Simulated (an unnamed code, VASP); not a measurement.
## SrB2Te4 in VASP and in the unnamed code

```
Sr B Te
1.0
    -4.07914    4.07914    3.05569
     4.07914   -4.07914    3.05569
     4.07914    4.07914   -3.05569
Sr B Te
1 2 4
Direct
  0.00000 0.00000 0.00000
  0.50000 0.00000 0.50000
  0.00000 0.50000 0.50000
  0.89833 0.39833 0.79665
  0.10167 0.89833 0.50000
  0.39833 0.60167 0.50000
  0.60167 0.10167 0.20335
```

Alike in both runs: functional PBE; k mesh 8 × 8 × 8; no spin polarisation.

The unnamed code relaxed the structure, and its values are those at the end. VASP's run is a single point on that final structure, the one shown.

```csv
,VASP,unnamed code
version,VASP 6.6.1,unnamed code
potentials or method,"VASP PAW PBE potentials, release 64 (Sr_sv, B, Te)","scalar-relativistic, plane waves, PAW"
plane-wave cutoff (eV),500,420
occupations,"gaussian, width 0.01 eV",fixed
valence electrons in the cell,40,80
```

```csv
,VASP,unnamed code,unnamed code less VASP
gap on the k mesh at the Fermi level (eV),0.35,0.36,+0.008
least direct gap on the mesh (eV),0.62,0.62,+0.001
pressure (GPa),0.1,0.0,-0.11
rms of the force components (eV/Å),0.011,0.000,-0.0110
```

VASP's potentials hold 40 valence electrons a cell and the unnamed code's 80, so a difference there can come from the potentials and not from the codes.

Neither program's run includes spin-orbit coupling.
